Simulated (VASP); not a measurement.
Input of a VASP 6.6.1 run:

INCAR

```
PREC = Accurate
ENCUT = 750
EDIFF = 1E-6
ISMEAR = 0
SIGMA = 0.02
LREAL = F
LASPH = T
NELM = 120
ALGO = Normal
ISIF = 2
LWAVE = F
LCHARG = F
GGA = PE
IVDW = 12
NBANDS = 13
GGA_COMPAT = F
```

Contents of KPOINTS:

```
Automatic mesh
0
Gamma
  8 8 8
```

The input POSCAR:

```
Li2S
1.0
    0.0000000000      2.7845815833      2.7845815833
    2.7845815833      0.0000000000      2.7845815833
    2.7845815833      2.7845815833      0.0000000000
Li S
2 1
Direct
    0.2500000000      0.2500000000      0.2500000000
    0.7500000000      0.7500000000      0.7500000000
    0.0000000000      0.0000000000      0.0000000000
```

Potentials or basis: VASP PAW PBE potentials, release 64 (Li_sv, S).

Run with:

```console
$ cat potpaw_PBE.64/Li_sv/POTCAR potpaw_PBE.64/S/POTCAR > POTCAR
$ mpirun -np 1 vasp_std > vasp.out
```

Problem. Predict the band gap on the k mesh.

Solution. 3.34 eV (least direct gap 4.63 eV).

Problem. Predict the dispersion energy per atom.

Solution. -0.283 eV.

Problem. Predict the pressure.

Solution. -0.1 GPa.

A k mesh can miss the band edges.

The PBE+D3(BJ) single point behind this (3 atoms in its input) needed 51 s (wall time) on one MPI rank of AMD EPYC 7R43 (Zen 3). The host was shared with other jobs.
